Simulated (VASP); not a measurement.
A run of VASP 6.6.1 is set up as follows.

File INCAR:

```
PREC = Accurate ; ENCUT = 520
EDIFF = 1E-7 ; ISMEAR = 0
SIGMA = 0.15 ; LREAL = False
LASPH = True ; NELM = 150
ALGO = Normal ; ISIF = 2
LWAVE = False ; LCHARG = True
ISPIN = 2 ; MAGMOM = 4 4 1 0 0 0 0
LORBIT = 11 ; LMAXMIX = 4
GGA = PE ; LELF = True
LVHAR = True ; NBANDS = 45
```

KPOINTS

```
regular mesh
0
Gamma
  3 3 2
```

File POSCAR:

```
Mn2RuSe4
1.0
    4.7099107133      0.0000000000      0.0000000000
   -2.3549553566      4.0789023272      0.0000000000
    0.0000000000      0.0000000000      7.8075458169
Mn Ru Se
2 1 4
Direct
    0.0000000000      0.0000000000      0.8223408248
    0.0000000000      0.0000000000      0.1776591752
    0.0000000000      0.0000000000      0.5000000000
    0.3333333333      0.6666666667      0.7064310965
    0.3333333333      0.6666666667      0.2935689035
    0.6666666667      0.3333333333      0.2935689035
    0.6666666667      0.3333333333      0.7064310965
```

Potentials or basis: VASP PAW PBE potentials, release 64 (Mn_pv, Ru_pv, Se).

Launch:

```console
$ cat potpaw_PBE.64/Mn_pv/POTCAR potpaw_PBE.64/Ru_pv/POTCAR potpaw_PBE.64/Se/POTCAR > POTCAR
$ mpirun -np 1 vasp_std > vasp.out
```

Question: Predict the site moments.

Answer: Mn +3.92; Ru +1.33; Se -0.06 μB.

Question: What does it give for the pressure?

Answer: 0.1 GPa.

Stress tensor (GPa, compression positive):
```
0.01 0.00 0.00
0.00 0.01 0.00
0.00 0.00 0.42
```

Caveat: the k points lie up to 0.51 Å⁻¹ apart.

The PBE single point behind this (7 atoms in its input) took 70 s (wall time) on one MPI rank of Intel Xeon 6975P-C (Granite Rapids). The host was shared with other jobs, which can slow a run.
